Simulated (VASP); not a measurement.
# LiF (I4/mmm) in VASP: single point with r2SCAN

Aim: the single point of LiF with r2SCAN.

All numbers are computed with VASP 6.6.1; they aren't measurements. Logs are shortened: lines on timing, memory, paths and dates and some standing lists are left out, and cuts for length are marked.

### 1 The cell of the first run

Symmetry: I4/mmm, No. 139, tetragonal system. Conventional cell: a = 2.934 Å, b = 2.934 Å, c = 4.028 Å, α = 90.00°, β = 90.00°, γ = 90.00°. Within 2.7 Å of Li (site symmetry 4/mmm) lie 6 F at 2.01 to 2.07 Å. F (site symmetry 4/mmm) has 6 Li at 2.01 to 2.07 Å within 2.7 Å.

### 2 Single point, r2SCAN (strain +0.0300 x Voigt [1, 1, 0, 0, 0, 0])

POSCAR reads:

```
LiF
1.0
    0.0000000000      2.0744200000      2.0140000000
    2.0744200000      0.0000000000      2.0140000000
    2.0744200000      2.0744200000      0.0000000000
Li F
1 1
Direct
    0.0000000000      0.0000000000      0.0000000000
    0.5000000000      0.5000000000      0.5000000000
```

INCAR.step1 reads:

```
SYSTEM = LiF
ALGO = Normal ; EDIFF = 1E-5
ENCUT = 1490 ; GGA = PE
GGA_COMPAT = .FALSE. ; ISMEAR = 0
LASPH = .TRUE. ; LCHARG = .FALSE.
LREAL = .FALSE. ; LWAVE = .TRUE.
NBANDS = 12 ; NELM = 120
PREC = Accurate ; SIGMA = 0.05
```

INCAR.step2 reads:

```
SYSTEM = LiF
ALGO = Normal ; EDIFF = 1E-6
ENCUT = 1490 ; GGA_COMPAT = .FALSE.
ISIF = 2 ; ISMEAR = 0
ISTART = 1 ; LASPH = .TRUE.
LCHARG = .FALSE. ; LMIXTAU = .TRUE.
LREAL = .FALSE. ; LWAVE = .FALSE.
METAGGA = R2SCAN ; NBANDS = 12
NELM = 120 ; PREC = Accurate
SIGMA = 0.05
```

KPOINTS reads:

```
k-points
0
G
  10 10 10
  0 0 0
```

Potentials or basis: VASP PAW PBE potentials, release 64 (Li_sv, F_h).

Run with:

```bash
> cat potpaw_PBE.64/Li_sv/POTCAR potpaw_PBE.64/F_h/POTCAR > POTCAR
> cp INCAR.step1 INCAR
> mpirun -np 1 vasp_std > vasp.out
> cp INCAR.step2 INCAR
> mpirun -np 1 vasp_std > vasp.out
```

OUTCAR:

```text
SYSTEM = LiF
   EDIFF = 1E-6
   ENCUT = 1490
   ISIF = 2
   ISMEAR = 0
   ISTART = 1
   LASPH = .TRUE.
   LREAL = .FALSE.
   METAGGA = R2SCAN
   NELM = 120
   PREC = Accurate

 ion  position               nearest neighbor table
   1  0.000  0.000  0.000-   2 2.01   2 2.01
   2  0.500  0.500  0.500-   1 2.01   1 2.01

  LATTYP: Found a body centered tetragonal cell.
 ALAT       =     2.9336728981
 C/A-ratio  =     1.3730228761

  Lattice vectors:

 A1 = (   0.0000000000,  -2.0744200000,  -2.0140000000)
 A2 = (   0.0000000000,   2.0744200000,  -2.0140000000)
 A3 = (   2.0744200000,   0.0000000000,   2.0140000000)

Analysis of symmetry for initial positions (statically):
=====================================================================
 Subroutine PRICEL returns:
 Original cell was already a primitive cell.

 Routine SETGRP: Setting up the symmetry group for a
 body centered tetragonal supercell.

 Subroutine GETGRP returns: Found 16 space group operations
 (whereof 16 operations were pure point group operations)
 out of a pool of 16 trial point group operations.

The static configuration has the point symmetry D_4h.

Analysis of symmetry for dynamics (positions and initial velocities):
=====================================================================
 Subroutine PRICEL returns:
 Original cell was already a primitive cell.

 Routine SETGRP: Setting up the symmetry group for a
 body centered tetragonal supercell.

 Subroutine GETGRP returns: Found 16 space group operations
 (whereof 16 operations were pure point group operations)
 out of a pool of 16 trial point group operations.

The dynamic configuration has the point symmetry D_4h.

 Subroutine INISYM returns: Found 16 space group operations
 (whereof 16 operations are pure point group operations),
 and found     1 'primitive' translations

----------------------------------------------------------------------------------------

                                     Primitive cell

  volume of cell :      17.3334

  direct lattice vectors                    reciprocal lattice vectors
     0.000000000  2.074420000  2.014000000    -0.241031228  0.241031228  0.248262165
     2.074420000  0.000000000  2.014000000     0.241031228 -0.241031228  0.248262165
     2.074420000  2.074420000  0.000000000     0.241031228  0.241031228 -0.248262165

  length of vectors
     2.891265179  2.891265179  2.933672898     0.421694449  0.421694449  0.421694449

  position of ions in fractional coordinates (direct lattice)
     0.000000000  0.000000000  0.000000000
     0.500000000  0.500000000  0.500000000

  ion indices of the primitive-cell ions
   primitive index   ion index
                 1           1
                 2           2

----------------------------------------------------------------------------------------

 KPOINTS: k-points

Automatic generation of k-mesh.
 Grid dimensions read from file:
 generate k-points for:   10   10   10

 Generating k-lattice:

  Cartesian coordinates                     Fractional coordinates (reciprocal lattice)
    -0.024103123  0.024103123  0.024826216     0.100000000  0.000000000  0.000000000
     0.024103123 -0.024103123  0.024826216     0.000000000  0.100000000  0.000000000
     0.024103123  0.024103123 -0.024826216     0.000000000  0.000000000  0.100000000

  Length of vectors
     0.042169445  0.042169445  0.042169445

  Shift w.r.t. Gamma in fractional coordinates (k-lattice)
     0.000000000  0.000000000  0.000000000

 Subroutine IBZKPT returns following result:
 ===========================================

 Found    102 irreducible k-points:

 Following reciprocal coordinates:
            Coordinates               Weight
  0.000000  0.000000  0.000000      1.000000
  0.100000  0.000000  0.000000      8.000000
  0.200000  0.000000  0.000000      8.000000
  0.300000  0.000000  0.000000      8.000000
  0.400000  0.000000  0.000000      8.000000
  0.500000  0.000000  0.000000      4.000000
[... 16 lines left out ...]
  0.300000  0.300000  0.000000      2.000000
  0.400000  0.300000  0.000000      8.000000
 [... further k-points ...]
   k-points           NKPTS =    102   k-points in BZ     NKDIM =    102   number of bands    NBANDS=     12
   number of dos      NEDOS =    301   number of ions     NIONS =      2
   total plane-waves  NPLWV =  51840
   dimension x,y,z NGX =    36 NGY =   36 NGZ =   40
   dimension x,y,z NGXF=    72 NGYF=   72 NGZF=   80
   ions per type =               1   1
   NGX,Y,Z   is equivalent  to a cutoff of  20.70, 20.70, 22.67 a.u.
   NGXF,Y,Z  is equivalent  to a cutoff of  41.40, 41.40, 45.33 a.u.
 SYSTEM =  LiF
   PREC   = accura    normal or accurate (medium, high low for compatibility)
   ISTART =      1    job   : 0-new  1-cont  2-samecut
   ICHARG =      0    charge: 1-file 2-atom 10-const
   ISPIN  =      1    spin polarized calculation?
   LNONCOLLINEAR =      F non collinear calculations
   LSORBIT =      F    spin-orbit coupling
   LASPH  =      T    aspherical Exc in radial PAW
   ENCUT  = 1490.0 eV 109.51 Ry   10.46 a.u.   9.10  9.10  9.23*2*pi/ulx,y,z
   NELM   =    120;   NELMIN=  2; NELMDL=  0     # of ELM steps
   EDIFF  = 0.1E-05   stopping-criterion for ELM
   LREAL  =      F    real-space projection
   EDIFFG = 0.1E-04   stopping-criterion for IOM
   NSW    =      0    number of steps for IOM
   IBRION =     -1    ionic relax: 0-MD 1-quasi-New 2-CG
   NFREE  =      0    steps in history (QN), initial steepest desc. (CG)
   ISIF   =      2    stress and relaxation
   ISYM   =      2    0-nonsym 1-usesym 2-fastsym
   POTIM  = 0.5000    time-step for ionic-motion
   TEBEG  =    0.0;   TEEND  =   0.0 temperature during run
   PSTRESS=    0.0 pullay stress
   NELECT =      10.0000    total number of electrons
   NUPDOWN=      -1.0000    fix difference up-down
   EMIN   =  10.00;   EMAX   =-10.00  energy-range for DOS
   EFERMI =   0.00;   METHOD = LEGACY
   ISMEAR =     0;   SIGMA  =   0.05  broadening in eV -4-tet -1-fermi 0-gaus
   EFERMI_NEDOS =   21; number of points for ismear=-14 and -15
   IALGO  =     38    algorithm
   IMIX   =      4    mixing-type and parameters
     AMIX     =   0.40;   BMIX     =  1.00
     AMIX_MAG =   1.60;   BMIX_MAG =  1.00
  volume/ion in A,a.u.               =       8.67        58.49
  Fermi-wavevector in a.u.,A,eV,Ry     =   1.362847  2.575408 25.270821  1.857353
  Thomas-Fermi vector in A             =   2.489302
   LORBIT       =      0    0 simple, 1 ext, 2 COOP (PROOUT), +10 PAW based schemes
   METAGGA = R2SCAN    functional components
   LHFCALC =     F    Hartree Fock is set to
   AEXX    =    0.0000 exact exchange contribution
   IVDW    =     0    specifies the selected vdW correction
   LEPSILON=     F    determine dielectric tensor
   LRPA    =     F    only Hartree local field effects (RPA)
 non-spin polarized calculation
 Gauss-broadening in eV      SIGMA  =   0.05
  energy-cutoff  :     1490.00
  volume of cell :       17.33
 maximum number of plane-waves:      2296
   NGX = 19   NGY = 19   NGZ = 19

 number of electron      10.0000000 magnetization

 Free energy of the ion-electron system (eV)
  ---------------------------------------------------
  ext. energy  EPLUGINS =         0.00000000
  ---------------------------------------------------
  free energy    TOTEN  =       -11.88546296 eV

  energy without entropy =      -11.88546296  energy(sigma->0) =      -11.88546296

 E-fermi :  -1.0789     XC(G=0): -10.2319

 val. band max:       -1.4709397597   @ k =   0.0000   0.0000   0.0000
 cond. band min:       8.2159095789   @ k =   0.0000   0.0000   0.0000
 fundamental gap:      9.6868493386
 Fermi energy:        -1.0788754715

 k-point     1 :       0.0000    0.0000    0.0000
  band No.  band energies     occupation
      1     -43.6616      2.00000
      2     -22.4333      2.00000
      3      -1.5425      2.00000
      4      -1.4709      2.00000
      5      -1.4709      2.00000
      6       8.2159      0.00000
      7      23.3865      0.00000
      8      23.3873      0.00000
      9      23.4720      0.00000
     10      23.4741      0.00000
     11      23.6115      0.00000
     12      24.2112      0.00000

 k-point     2 :       0.1000    0.0000    0.0000
  band No.  band energies     occupation
      1     -43.6574      2.00000
      2     -22.3996      2.00000
      3      -1.7613      2.00000
      4      -1.5309      2.00000
      5      -1.4979      2.00000
      6       8.5012      0.00000
      7      20.5919      0.00000
      8      22.0061      0.00000
      9      22.4735      0.00000
     10      24.5861      0.00000
     11      24.6564      0.00000
     12      25.0242      0.00000

 k-point     3 :       0.2000    0.0000    0.0000
  band No.  band energies     occupation
      1     -43.6465      2.00000
      2     -22.3096      2.00000
      3      -2.3893      2.00000
      4      -1.5783      2.00000
      5      -1.5672      2.00000
      6       9.1540      0.00000
      7      18.0962      0.00000
      8      20.4963      0.00000
      9      21.0553      0.00000
     10      25.7110      0.00000
     11      25.8630      0.00000
     12      26.1014      0.00000
[... 286 lines left out ...]
 k-point    23 :       0.3000    0.3000    0.0000
  band No.  band energies     occupation
      1     -43.6226      2.00000
      2     -22.0681      2.00000
      3      -3.2130      2.00000
      4      -2.1302      2.00000
      5      -2.1302      2.00000
      6      11.4954      0.00000
      7      16.9196      0.00000
      8      18.7816      0.00000
      9      19.5561      0.00000
     10      19.5574      0.00000
     11      33.1863      0.00000
     12      33.6553      0.00000

 k-point    24 :       0.4000    0.3000    0.0000
  band No.  band energies     occupation
      1     -43.6143      2.00000
      2     -21.9720      2.00000
      3      -3.6004      2.00000
      4      -2.3223      2.00000
      5      -2.2323      2.00000
      6      12.3831      0.00000
      7      15.8163      0.00000
      8      18.2056      0.00000
      9      19.3236      0.00000
     10      20.3198      0.00000
     11      33.0049      0.00000
     12      33.6460      0.00000

 [... further k-points ...]

------------------------ aborting loop because EDIFF is reached ----------------------------------------

  FORCE on cell =-STRESS in cart. coord.  units (eV):
  Direction    XX          YY          ZZ          XY          YZ          ZX
  --------------------------------------------------------------------------------------
  -------------------------------------------------------------------------------------
  Total       -0.7592125     -0.7592125     -0.5835834      0.0000000     -0.0000000      0.0000000
  in kB      -70.1764010    -70.1764010    -53.9424473      0.0000000     -0.0000000      0.0000000
  external PRESSURE =     -64.7650831 kB  Pullay stress =       0.0000000 kB

 VOLUME and BASIS-vectors are now :
 -----------------------------------------------------------------------------
  energy-cutoff  :     1490.00
  volume of cell :       17.33
      direct lattice vectors                 reciprocal lattice vectors
     0.000000000  2.074420000  2.014000000    -0.241031228  0.241031228  0.248262165
     2.074420000  0.000000000  2.014000000     0.241031228 -0.241031228  0.248262165
     2.074420000  2.074420000  0.000000000     0.241031228  0.241031228 -0.248262165

 POSITION                                       TOTAL-FORCE (eV/Angst)
 -----------------------------------------------------------------------------------
      0.00000      0.00000      0.00000         0.000000     -0.000000      0.000000
      2.07442      2.07442      2.01400        -0.000000      0.000000      0.000000
 -----------------------------------------------------------------------------------
    total drift:                                0.000000      0.000000      0.000000

  FREE ENERGIE OF THE ION-ELECTRON SYSTEM (eV)
  ---------------------------------------------------
  free  energy   TOTEN  =       -11.8854629636 eV

  energy  without entropy=      -11.8854629636  energy(sigma->0) =      -11.88546296
```

Wall time 5.1 min (1 thread of Intel Xeon Platinum 8259CL at 2.50GHz (Skylake/Cascade Lake), shared host); peak memory 0.28 GiB.

What came out:

```yaml
Free_energy: -11.8855 eV
Pressure: -6.5 GPa
Band_gap_on_the_k_mesh: 9.69 eV
```

Caveat: the cell differs from its parent crystal (strain +0.0300 x Voigt [1, 1, 0, 0, 0, 0]); the cell stands under tension; the PAW data sets were made with another functional, which shifts forces and pressure a little.
